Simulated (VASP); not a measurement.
Here is a VASP 6.6.1 calculation.

INCAR

```
PREC     = Accurate       # precision mode
ENCUT    = 520            # plane-wave cutoff, eV
EDIFF    = 1E-6           # SCF threshold, eV
ISMEAR   = -1             # smearing method
SIGMA    = 0.1            # smearing width, eV
LREAL    = False          # projectors in reciprocal space
LASPH    = True           # aspherical terms in the spheres
NELM     = 150            # most SCF steps
ALGO     = Normal         # electronic algorithm
ISIF     = 2              # what is computed and relaxed
LWAVE    = False          # write WAVECAR
LCHARG   = False          # write CHGCAR
ISPIN    = 2              # spin polarisation
MAGMOM   = 1.7 1.7        # initial moments
LORBIT   = 11             # projections on sites
LMAXMIX  = 4              # l up to which the mixer works
GGA      = CA             # functional
NBANDS   = 20             # bands
```

KPOINTS

```
regular mesh
0
Gamma
  19 19 11
```

The input POSCAR:

```
Co
1.0
    1.2140627392     -2.1028183479      0.0000000000
    1.2140627392      2.1028183479      0.0000000000
    0.0000000000      0.0000000000      3.9180450861
Co
2
Direct
    0.6666666670      0.3333333330      0.2500000000
    0.3333333330      0.6666666670      0.7500000000
```

Potentials or basis: VASP PAW LDA potentials, release 64 (Co).

Launch:

```console
$ cat potpaw_LDA.64/Co/POTCAR > POTCAR
$ mpirun -np 1 vasp_std > vasp.out
```

Q: Predict the pressure.

A: -1.6 GPa.

Q: Predict the net moment.

A: 2.86 μB per cell.

Q: Estimate the site moments.

A: Co +1.42 μB.

Stress tensor (GPa, compression positive):
```
-1.54  0.00  0.00
 0.00 -1.54  0.00
 0.00  0.00 -1.84
```

Timing: the LDA single point behind this (2 atoms in its input) took 79 s (wall time) on one MPI rank of Intel Xeon 8481C. The host was shared with other jobs.
